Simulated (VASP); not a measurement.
Input of a VASP 6.6.1 run:

File INCAR:

```
PREC     = Accurate       # precision mode
ENCUT    = 420            # plane-wave cutoff, eV
EDIFF    = 1E-6           # SCF threshold, eV
ISMEAR   = -1             # smearing method
SIGMA    = 0.069          # smearing width, eV
LREAL    = False          # projectors in reciprocal space
LASPH    = True           # aspherical terms in the spheres
NELM     = 120            # most SCF steps
ALGO     = Normal         # electronic algorithm
ISIF     = 2              # what is computed and relaxed
LWAVE    = False          # write WAVECAR
LCHARG   = False          # write CHGCAR
GGA      = PS             # functional
NBANDS   = 46             # bands
GGA_COMPAT= False
```

The input KPOINTS:

```
regular mesh
0
Gamma
  2 2 2
```

Contents of POSCAR:

```
AlBAs2
1.0
    7.3217670868      0.0000000000      0.0000000000
    0.0000000000      7.3217670868      0.0000000000
    0.0000000000      0.0000000000      5.4129837993
B As Al
4 8 4
Direct
    0.0130400215      0.0142845298     -0.0196339032
    0.0062386579      0.5199694220     -0.0022078396
    0.4939381378      0.0035072134      0.0078418857
    0.5106249565      0.5127777155      0.0101790440
    0.0117829479      0.2480891537      0.1889974251
    0.2463255084     -0.0006691008      0.7686298637
   -0.0092597865      0.7472136077      0.2174525259
    0.2417040830      0.4932809194      0.7796768209
    0.5109763744      0.2647382766      0.2380718376
    0.7500917381     -0.0084770520      0.7964675602
    0.4924752395      0.7520748659      0.2113207876
    0.7570492115      0.5132523277      0.7949068683
    0.2600769701      0.2571059660      0.4880361919
    0.2428841260      0.7330764468      0.5063214858
    0.7571646208      0.2551603975      0.5051655614
    0.7283371537      0.7456283347      0.4959336846
```

Potentials or basis: VASP PAW PBE potentials, release 64 (B, As, Al).

Run with:

```sh
$ cat potpaw_PBE.64/B/POTCAR potpaw_PBE.64/As/POTCAR potpaw_PBE.64/Al/POTCAR > POTCAR
$ mpirun -np 1 vasp_std > vasp.out
```

Task: What does it give for the pressure?

Result: 0.8 GPa.

Task: Predict the band gap on the k mesh.

Result: 0.41 eV.

Task: Predict the largest force.

Result: 2.182 eV/Å.

Forces on the atoms (eV/Å):
```
B   -0.966 -1.149  0.408
B   -0.378 -1.260 -0.115
B    0.264  0.293 -0.180
B   -0.442 -0.750 -0.484
As  -0.438  1.029  0.908
As   0.910  0.052  0.424
As   0.397  1.077  0.045
As   0.976  0.002  1.563
As   0.061 -0.174 -2.174
As  -0.196  0.846 -0.463
As  -0.927  0.476 -0.299
As  -0.242 -0.931 -0.010
Al  -1.255 -0.632  0.298
Al  -0.053  0.974 -0.865
Al   1.217 -0.411  0.664
Al   1.075  0.558  0.280
```

Caveat: the k points lie up to 0.58 Å⁻¹ apart; the atoms stand as in a frame of molecular dynamics; semilocal functionals underestimate gaps, and a narrow one can read as zero; the PAW data sets were made with another functional, which shifts forces and pressure a little. A k mesh can miss the band edges.

The PBEsol single point behind this (16 atoms in its input) took 2.1 min on one MPI rank of Intel Xeon 8481C. The host was shared with other jobs.
